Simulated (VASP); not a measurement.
## CaAl15N15 (a cell with a defect): single point with PBE

System: CaAl15N15 (a cell with a defect).

```
Al Ca N
1.0
     6.25951    0.00000    0.00000
    -3.12976    5.42090    0.00000
     0.00000    0.00000   10.03481
Al Ca N
15 1 15
Cartesian
  1.6322 0.8649 2.4717
  1.5469 0.9159 7.5952
  -0.0065 1.8094 10.0146
  0.0199 3.6202 2.4803
  -1.5216 4.4736 4.9733
  -0.0260 3.6307 7.5639
  -1.5852 4.5142 10.0448
  4.7008 0.8847 2.4799
  3.1906 1.7934 4.9746
  4.6659 0.9177 7.5649
  3.1215 1.8249 10.0454
  3.1267 3.6158 2.5244
  1.5192 4.5420 5.0055
  3.0980 3.6353 7.4927
  1.5588 4.5192 10.0319
  0.2086 1.6828 4.9858
  0.0510 1.7826 1.9284
  1.5654 0.9021 9.4798
  -0.0149 1.8144 7.1626
  -0.0071 3.7539 4.3202
  -1.5608 4.4838 1.9030
  -0.0302 3.6441 9.4716
  -1.5790 4.5525 6.8913
  4.5665 0.8363 4.3194
  3.1613 1.8190 1.9035
  4.6514 0.9103 9.4719
  3.0955 1.8086 6.8910
  3.1139 3.6238 4.4393
  1.5993 4.4986 1.8773
  3.1100 3.6244 9.4040
  1.5392 4.5319 6.9314
```

```yaml
Program: VASP 6.6.1
Task: single point
Functional: PBE
Potentials_or_basis: VASP PAW PBE potentials, release 64 (Al, Ca_sv, N)
Cutoff: 520 eV
k_mesh: 1 × 1 × 1, shifted
Occupations: gaussian, width 0.01 eV
Spin: no spin polarisation
Dipole_correction: no
Further_INCAR_settings: LREAL = Auto; ALGO = Normal; EDIFF = 1e-06; NBANDS = 86
```

```
Pressure               : 4.2 GPa
Largest force          : 0.395 eV/Å
Band gap on the k mesh : 1.96 eV
```

Forces on the atoms (eV/Å):
```
Al   0.121 -0.072 -0.067
Al   0.129 -0.063  0.007
Al  -0.117  0.065 -0.068
Al   0.121 -0.017  0.003
Al   0.129  0.059  0.164
Al   0.072 -0.076  0.001
Al  -0.116  0.075 -0.006
Al   0.094 -0.090 -0.003
Al   0.006 -0.139  0.153
Al   0.105 -0.031 -0.010
Al  -0.119  0.058 -0.010
Al   0.096 -0.061 -0.101
Al  -0.181  0.103  0.057
Al   0.159 -0.091  0.043
Al  -0.119  0.062  0.004
Ca  -0.224  0.143 -0.292
N   -0.186  0.030  0.170
N    0.191 -0.102  0.072
N   -0.180  0.120  0.029
N    0.203 -0.171  0.099
N   -0.131  0.127 -0.033
N    0.221 -0.101 -0.017
N   -0.138  0.012  0.090
N    0.258 -0.075  0.095
N   -0.170  0.078 -0.040
N    0.209 -0.100 -0.009
N   -0.107  0.054  0.112
N   -0.180  0.104 -0.286
N   -0.149  0.086 -0.012
N    0.161 -0.091 -0.007
N   -0.159  0.104 -0.137
```

Stress tensor (GPa, compression positive):
```
 3.94 -1.20 -0.98
-1.20  2.63  0.59
-0.98  0.59  5.98
```

Levels at points of the mesh, in eV from the valence-band top:
```csv
k point,band 61,band 62,band 63,band 64,band 65,band 66,band 67,band 68,band 69,band 70
"(0.25, 0.25, 0.25)",-1.85,-1.58,-1.21,-0.99,0.00,1.96,2.86,4.17,4.68,4.77
```

It took 3.1 min on 1 thread of Intel(R) Xeon(R) 6975P-C (Granite Rapids), with other jobs on the host, peak memory 0.48 GiB.

Caveat: the k points lie up to 0.58 Å⁻¹ apart.
